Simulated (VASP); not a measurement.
# AcO (P-6m2) in VASP: notebook

The runs below take AcO through single point, relaxation of shape and atoms at fixed volume, with PBEsol.

Program: VASP 6.6.1. These are calculated values, not measurements. Logs are shortened: lines on timing, memory, paths and dates and some standing lists are left out, and cuts for length are marked.

**1. The cell of the first run**

The structure is hexagonal, space group P-6m2 (No. 187). The conventional cell has a = 3.604 Å, b = 3.604 Å, c = 3.424 Å, α = 90.00°, β = 90.00°, γ = 120.00°. Within 3.7 Å of Ac (site symmetry -6m2) lie 6 O at 2.69 Å and 8 Ac at 3.42 to 3.60 Å. Within 3.7 Å of O (site symmetry -6m2) lie 6 Ac at 2.69 Å and 8 O at 3.42 to 3.60 Å.

**2. Single point, PBEsol**

INCAR

```
PREC     = Accurate       # precision mode
ENCUT    = 520            # plane-wave cutoff, eV
EDIFF    = 1E-6           # SCF threshold, eV
ISMEAR   = 0              # smearing method
SIGMA    = 0.05           # smearing width, eV
LREAL    = False          # projectors in reciprocal space
LASPH    = True           # aspherical terms in the spheres
NELM     = 100            # most SCF steps
ALGO     = Fast           # electronic algorithm
ISIF     = 2              # what is computed and relaxed
LWAVE    = False          # write WAVECAR
LCHARG   = True           # write CHGCAR
GGA      = PS             # functional
LELF     = True           # ELF
LVHAR    = True         
NBANDS   = 16             # bands
```

KPOINTS

```
regular mesh
0
Gamma
  10 10 10
```

POSCAR

```
AcO
1.0
    3.6044504464      0.0000000000      0.0000000000
   -1.8022252232      3.1215456533      0.0000000000
    0.0000000000      0.0000000000      3.4235392426
Ac O
1 1
Direct
    0.0000000000      0.0000000000      0.0000000000
    0.6666666667      0.3333333333      0.5000000000
```

Potentials or basis: VASP PAW PBE potentials, release 64 (Ac, O).

Started as:

```bash
$ cat potpaw_PBE.64/Ac/POTCAR potpaw_PBE.64/O/POTCAR > POTCAR
$ mpirun -np 1 vasp_std > vasp.out
```

OUTCAR:

```text
PREC = Accurate
   ENCUT = 520
   EDIFF = 1E-6
   ISMEAR = 0
   LREAL = False
   LASPH = True
   NELM = 100
   ISIF = 2
   GGA = PS

 ion  position               nearest neighbor table
   1  0.000  0.000  0.000-   2 2.69   2 2.69   2 2.69   2 2.69   2 2.69   2 2.69
   2  0.667  0.333  0.500-   1 2.69   1 2.69   1 2.69   1 2.69   1 2.69   1 2.69

  LATTYP: Found a hexagonal cell.
 ALAT       =     3.6044504464
 C/A-ratio  =     0.9498089358

  Lattice vectors:

 A1 = (   3.6044504464,   0.0000000000,   0.0000000000)
 A2 = (  -1.8022252232,   3.1215456533,   0.0000000000)
 A3 = (   0.0000000000,   0.0000000000,   3.4235392426)

Analysis of symmetry for initial positions (statically):
=====================================================================
 Subroutine PRICEL returns:
 Original cell was already a primitive cell.

 Routine SETGRP: Setting up the symmetry group for a
 hexagonal supercell.

 Subroutine GETGRP returns: Found 12 space group operations
 (whereof 12 operations were pure point group operations)
 out of a pool of 24 trial point group operations.

The static configuration has the point symmetry D_3h.

Analysis of symmetry for dynamics (positions and initial velocities):
=====================================================================
 Subroutine PRICEL returns:
 Original cell was already a primitive cell.

 Routine SETGRP: Setting up the symmetry group for a
 hexagonal supercell.

 Subroutine GETGRP returns: Found 12 space group operations
 (whereof 12 operations were pure point group operations)
 out of a pool of 24 trial point group operations.

The dynamic configuration has the point symmetry D_3h.

 Subroutine INISYM returns: Found 12 space group operations
 (whereof 12 operations are pure point group operations),
 and found     1 'primitive' translations

----------------------------------------------------------------------------------------

                                     Primitive cell

  volume of cell :      38.5198

  direct lattice vectors                    reciprocal lattice vectors
     3.604450446  0.000000000  0.000000000     0.277434803  0.160177058  0.000000000
    -1.802225223  3.121545653  0.000000000     0.000000000  0.320354117  0.000000000
     0.000000000  0.000000000  3.423539243     0.000000000  0.000000000  0.292095381

  length of vectors
     3.604450446  3.604450446  3.423539243     0.320354117  0.320354117  0.292095381

  position of ions in fractional coordinates (direct lattice)
     0.000000000  0.000000000  0.000000000
     0.666666667  0.333333333  0.500000000
[... 79 lines left out ...]
   EDIFFG = 0.1E-04   stopping-criterion for IOM
   NSW    =      0    number of steps for IOM
   IBRION =     -1    ionic relax: 0-MD 1-quasi-New 2-CG
   NFREE  =      0    steps in history (QN), initial steepest desc. (CG)
   ISIF   =      2    stress and relaxation
   ISYM   =      2    0-nonsym 1-usesym 2-fastsym
   POTIM  = 0.5000    time-step for ionic-motion
   TEBEG  =    0.0;   TEEND  =   0.0 temperature during run
   PSTRESS=    0.0 pullay stress
   NELECT =      17.0000    total number of electrons
   NUPDOWN=      -1.0000    fix difference up-down
   EMIN   =  10.00;   EMAX   =-10.00  energy-range for DOS
   EFERMI =   0.00;   METHOD = LEGACY
   ISMEAR =     0;   SIGMA  =   0.05  broadening in eV -4-tet -1-fermi 0-gaus
   EFERMI_NEDOS =   21; number of points for ismear=-14 and -15
   IALGO  =     68    algorithm
   IMIX   =      4    mixing-type and parameters
     AMIX     =   0.40;   BMIX     =  1.00
     AMIX_MAG =   1.60;   BMIX_MAG =  1.00
  volume/ion in A,a.u.               =      19.26       129.97
  Fermi-wavevector in a.u.,A,eV,Ry     =   1.246416  2.355385 21.137380  1.553554
  Thomas-Fermi vector in A             =   2.380595
   LORBIT       =      0    0 simple, 1 ext, 2 COOP (PROOUT), +10 PAW based schemes
   GGA     = PS    functional components
   LHFCALC =     F    Hartree Fock is set to
   AEXX    =    0.0000 exact exchange contribution
   IVDW    =     0    specifies the selected vdW correction
   LEPSILON=     F    determine dielectric tensor
   LRPA    =     F    only Hartree local field effects (RPA)
 non-spin polarized calculation
 RMM-DIIS sequential band-by-band and
 Gauss-broadening in eV      SIGMA  =   0.05
  energy-cutoff  :      520.00
  volume of cell :       38.52
 maximum number of plane-waves:      1062
 NGX is ok and might be reduce to    28
   NGX = 13   NGY = 13   NGZ = 13

 number of electron      16.9999999 magnetization

 Free energy of the ion-electron system (eV)
  ---------------------------------------------------
  ext. energy  EPLUGINS =         0.00000000
  ---------------------------------------------------
  free energy    TOTEN  =       -14.41077576 eV

  energy without entropy =      -14.40805406  energy(sigma->0) =      -14.40941491

 E-fermi :   9.0228     XC(G=0): -11.2202

 val. band max:        9.0112987392   @ k =   0.3000  -0.0000   0.3000
 cond. band min:       9.0341435884   @ k =   0.3000   0.2000   0.1000
 fundamental gap:      0.0228448492
 Fermi energy:         9.0227926757

 k-point     1 :       0.0000    0.0000    0.0000
  band No.  band energies     occupation
      1     -26.7108      2.00000
      2     -10.0543      2.00000
      3      -5.6669      2.00000
      4      -5.5066      2.00000
      5      -5.5066      2.00000
      6       4.2922      2.00000
[... 433 lines left out ...]
      3      -6.7203      2.00000
      4      -5.9516      2.00000
      5      -5.3713      2.00000
      6       3.2495      2.00000
[... 8 lines left out ...]
     15      14.7708      0.00000
     16      15.1469      0.00000

 [... further k-points ...]

------------------------ aborting loop because EDIFF is reached ----------------------------------------

  FORCE on cell =-STRESS in cart. coord.  units (eV):
  Direction    XX          YY          ZZ          XY          YZ          ZX
  --------------------------------------------------------------------------------------
  -------------------------------------------------------------------------------------
  Total        0.0870310      0.0870310      0.0728426     -0.0000000     -0.0000000     -0.0000000
  in kB        3.6199313      3.6199313      3.0297853     -0.0000000     -0.0000000     -0.0000000
  external PRESSURE =       3.4232160 kB  Pullay stress =       0.0000000 kB

 VOLUME and BASIS-vectors are now :
 -----------------------------------------------------------------------------
  energy-cutoff  :      520.00
  volume of cell :       38.52
      direct lattice vectors                 reciprocal lattice vectors
     3.604450446  0.000000000  0.000000000     0.277434803  0.160177058  0.000000000
    -1.802225223  3.121545653  0.000000000     0.000000000  0.320354117  0.000000000
     0.000000000  0.000000000  3.423539243     0.000000000  0.000000000  0.292095381

 POSITION                                       TOTAL-FORCE (eV/Angst)
 -----------------------------------------------------------------------------------
      0.00000      0.00000      0.00000         0.000000      0.000000      0.000000
      1.80223      1.04052      1.71177        -0.000000      0.000000      0.000000
 -----------------------------------------------------------------------------------
    total drift:                                0.000000     -0.000000      0.000000

  FREE ENERGIE OF THE ION-ELECTRON SYSTEM (eV)
  ---------------------------------------------------
  free  energy   TOTEN  =       -14.4107757620 eV

  energy  without entropy=      -14.4080540551  energy(sigma->0) =      -14.40941491
```

stdout:

```text
POSCAR found type information on POSCAR AcO
 POSCAR found :  2 types and       2 ions
 scaLAPACK will be used
 -----------------------------------------------------------------------------
|                                                                             |
|                                                                             |
|     You enforced a specific xc type in the INCAR file but a different       |
|     I HOPE YOU KNOW WHAT YOU ARE DOING!                                     |
|                                                                             |
 -----------------------------------------------------------------------------

 LDA part: xc-table for (Slater+PW92), standard interpolation
 POSCAR, INCAR and KPOINTS ok, starting setup
 FFT: planning ... GRIDC
 FFT: planning ... GRID_SOFT
 FFT: planning ... GRID
 WAVECAR not read
 entering main loop
WARNING in EDDRMM: call to ZHEGV failed, returncode =   8  4     13
WARNING in EDDRMM: call to ZHEGV failed, returncode =   8  4      8
WARNING in EDDRMM: call to ZHEGV failed, returncode =   6  3     11
WARNING in EDDRMM: call to ZHEGV failed, returncode =   6  3     10
WARNING in EDDRMM: call to ZHEGV failed, returncode =   6  3     11
```

Wall time 73 s (1 thread of AMD EPYC 9R45 (Zen 5), shared host); peak memory 0.18 GiB.

What came out:

```yaml
Free_energy: -14.4108 eV
Pressure: 0.3 GPa
Band_gap_on_the_k_mesh: zero (an odd number of electrons rules out a gap without spin polarisation)
```

Levels at points of the mesh, in eV from the Fermi level:
| k point | band 5 | band 6 | band 7 | band 8 | band 9 | band 10 | band 11 | band 12 |
| --- | --- | --- | --- | --- | --- | --- | --- | --- |
| (0.00, 0.00, 0.00) | -14.53 | -4.73 | -4.73 | -3.85 | -2.02 | -0.76 | 3.08 | 3.08 |
| (0.50, 0.00, 0.00) | -14.19 | -5.77 | -5.05 | -4.05 | -1.40 | 2.27 | 3.72 | 3.89 |
| (0.00, 0.00, 0.50) | -14.20 | -6.37 | -4.84 | -4.84 | 0.39 | 2.12 | 2.12 | 3.39 |
| (0.50, 0.00, 0.50) | -14.74 | -5.36 | -5.29 | -4.85 | 1.04 | 1.53 | 4.40 | 4.46 |

Caveat: the PAW data sets were made with another functional, which shifts forces and pressure a little; spin-orbit coupling is left out, which moves the levels of the heavy elements; an odd number of electrons without spin polarisation forces a metal; a magnetic or distorted state may lie lower.

**3. Relaxation of shape and atoms at fixed volume, PBEsol**

INCAR

```
  PREC = Accurate
  ENCUT = 600
  EDIFF = 1E-6
  ISMEAR = 0
  SIGMA = 0.05
  LREAL = False
  LASPH = True
  NELM = 100
  ALGO = Normal
  ISIF = 4
  LWAVE = False
  LCHARG = False
  GGA = PS
  IBRION = 2
  NSW = 60
  EDIFFG = -0.01
```

KPOINTS is that of step 2.

POSCAR

```
AcO
1.0
    3.6015833717      0.0000000000      0.0000000000
   -1.8007916859      3.1190626938      0.0000000000
    0.0000000000      0.0000000000      3.4289920941
Ac O
1 1
Direct
    0.0000000000      0.0000000000      0.0000000000
    0.6666666667      0.3333333333      0.5000000000
```

Potentials or basis: VASP PAW PBE potentials, release 64 (Ac, O).

Started as:

```bash
$ cat potpaw_PBE.64/Ac/POTCAR potpaw_PBE.64/O/POTCAR > POTCAR
$ mpirun -np 1 vasp_std > vasp.out
```

Run time: 38 s. Hardware: 1 thread of AMD EPYC 9R45 (Zen 5), shared host; peak memory 0.2 GiB.

The run converged. Its results:

| Item | Value |
| --- | --- |
| Free energy | -14.4122 eV |
| Energy gained by relaxing | 0.0 meV/atom |
| Ionic steps | 2 |
| Pressure after relaxing | 0.3 GPa |
| Band gap on the k mesh | zero (an odd number of electrons rules out a gap without spin polarisation) |

Final structure:
```xyz
2
Lattice="3.6045 0.0000 0.0000 -1.8023 3.1216 0.0000 0.0000 0.0000 3.4234" Properties=species:S:1:pos:R:3 pbc="T T T"
Ac    0.0000    0.0000    0.0000
O     1.8023    1.0405    1.7117
```

Levels at points of the mesh, in eV from the Fermi level:
```tsv
k point	band 6	band 7	band 8	band 9	band 10	band 11
(0.00, 0.00, 0.00)	-4.73	-4.73	-3.85	-2.02	-0.76	3.08
(0.50, 0.00, 0.00)	-5.77	-5.05	-4.05	-1.40	2.27	3.72
(0.00, 0.00, 0.50)	-6.37	-4.84	-4.84	0.39	2.12	2.12
(0.50, 0.00, 0.50)	-5.36	-5.29	-4.85	1.04	1.53	4.40
```

Caveat: the PAW data sets were made with another functional, which shifts forces and pressure a little; spin-orbit coupling is left out, which moves the levels of the heavy elements; an odd number of electrons without spin polarisation forces a metal; a magnetic or distorted state may lie lower.

**4. Single point, PBEsol**

This run uses another cell than the first one, of 19.34 Å³/atom.

INCAR

```
SYSTEM = AcO
PREC     = Accurate       ! precision mode
ENCUT    = 520            ! plane-wave cutoff, eV
EDIFF    = 1E-6           ! SCF threshold, eV
ISMEAR   = 0              ! smearing method
SIGMA    = 0.05           ! smearing width, eV
LREAL    = .False.        ! projectors in reciprocal space
LASPH    = .True.         ! aspherical terms in the spheres
NELM     = 100            ! most SCF steps
ALGO     = Normal         ! electronic algorithm
ISIF     = 2              ! what is computed and relaxed
LWAVE    = .False.        ! write WAVECAR
LCHARG   = .False.        ! write CHGCAR
GGA      = PS             ! functional
NBANDS   = 16             ! bands
```

KPOINTS

```
Automatic mesh
0
Gamma
  10 10 10
  0 0 0
```

POSCAR

```
AcO
1.0
    3.6092499866      0.0000000000      0.0000000000
   -1.8046249933      3.1257021770      0.0000000000
    0.0000000000      0.0000000000      3.4280978888
Ac O
1 1
Direct
    0.0000000000      0.0000000000      0.0000000000
    0.6666666667      0.3333333333      0.5000000000
```

Started as:

```bash
$ cat potpaw_PBE.64/Ac/POTCAR potpaw_PBE.64/O/POTCAR > POTCAR
$ mpirun -np 1 vasp_std > vasp.out
```

It took 33 s on 1 thread of AMD EPYC 9R45 (Zen 5), shared host; peak memory 0.18 GiB.

The run converged. Its results:

```yaml
Free_energy: -14.4110 eV
Pressure: -0.1 GPa
Band_gap_on_the_k_mesh: zero (an odd number of electrons rules out a gap without spin polarisation)
```

Stress tensor (GPa, compression positive):
```
-0.01  0.00  0.00
 0.00 -0.01  0.00
 0.00  0.00 -0.15
```

Levels at points of the mesh, in eV from the Fermi level:
| k point | band 6 | band 7 | band 8 | band 9 | band 10 | band 11 |
| --- | --- | --- | --- | --- | --- | --- |
| (0.00, 0.00, 0.00) | -4.71 | -4.71 | -3.84 | -2.02 | -0.76 | 3.07 |
| (0.50, 0.00, 0.00) | -5.76 | -5.03 | -4.04 | -1.39 | 2.25 | 3.71 |
| (0.00, 0.00, 0.50) | -6.35 | -4.82 | -4.82 | 0.39 | 2.12 | 2.12 |
| (0.50, 0.00, 0.50) | -5.34 | -5.27 | -4.84 | 1.04 | 1.53 | 4.40 |

Caveat: the PAW data sets were made with another functional, which shifts forces and pressure a little; spin-orbit coupling is left out, which moves the levels of the heavy elements; an odd number of electrons without spin polarisation forces a metal; a magnetic or distorted state may lie lower.

(Continued in part 2 of 2.)

The gap in the log of VASP goes by the Fermi energy; the results here count the filled bands.